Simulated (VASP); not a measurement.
HfO2: single point with LDA

Crystal: HfO2.

```
CELL_PARAMETERS angstrom
0.00000 2.76210 2.55750
2.76210 0.00000 2.55750
2.76210 2.76210 0.00000
ATOMIC_POSITIONS crystal
Hf 0.00000 0.00000 0.00000
O 0.25000 0.25000 0.25000
O 0.75000 0.75000 0.75000
```

This cell differs from its parent crystal: strain +0.080 along x and y, +0.000 along z.

| Quantity | Value |
| --- | --- |
| Program | VASP 6.6.1 |
| Task | single point |
| Functional | LDA |
| Potentials or basis | VASP PAW LDA potentials, release 64 (Hf_pv, O) |
| Cutoff | 600 eV |
| k mesh | 8 × 8 × 8 |
| Occupations | gaussian, width 0.05 eV |
| Spin | no spin polarisation |

```json
{"Pressure": "-40.8 GPa", "Band gap on the k mesh": "2.39 eV (least direct gap 2.51 eV)"}
```

Stress tensor (GPa, compression positive):
```
-50.13   0.00   0.00
  0.00 -50.13   0.00
  0.00   0.00 -22.20
```

Levels at points of the mesh, in eV from the valence-band top:
| k point | band 9 | band 10 | band 11 | band 12 | band 13 | band 14 |
| --- | --- | --- | --- | --- | --- | --- |
| (0.00, 0.00, 0.00) | -1.33 | -1.33 | -0.41 | 2.39 | 2.61 | 4.07 |
| (0.50, 0.00, 0.00) | -2.89 | -2.20 | -2.02 | 3.10 | 3.35 | 4.73 |
| (0.50, 0.50, 0.00) | -1.96 | -1.96 | 0.00 | 2.51 | 3.89 | 5.06 |
| (0.50, 0.00, 0.50) | -2.24 | -1.08 | -0.71 | 2.45 | 3.97 | 4.23 |

Wall time 54 s on 1 thread of Intel Xeon 8481C, on a shared host, peak memory 0.19 GiB.

Caveat: the cell differs from its parent crystal (strain +0.080 along x and y, +0.000 along z); the stress differs along the axes, from -50 to -22 GPa; spin-orbit coupling is left out, which moves the levels of the heavy elements. A k mesh can miss the band edges.
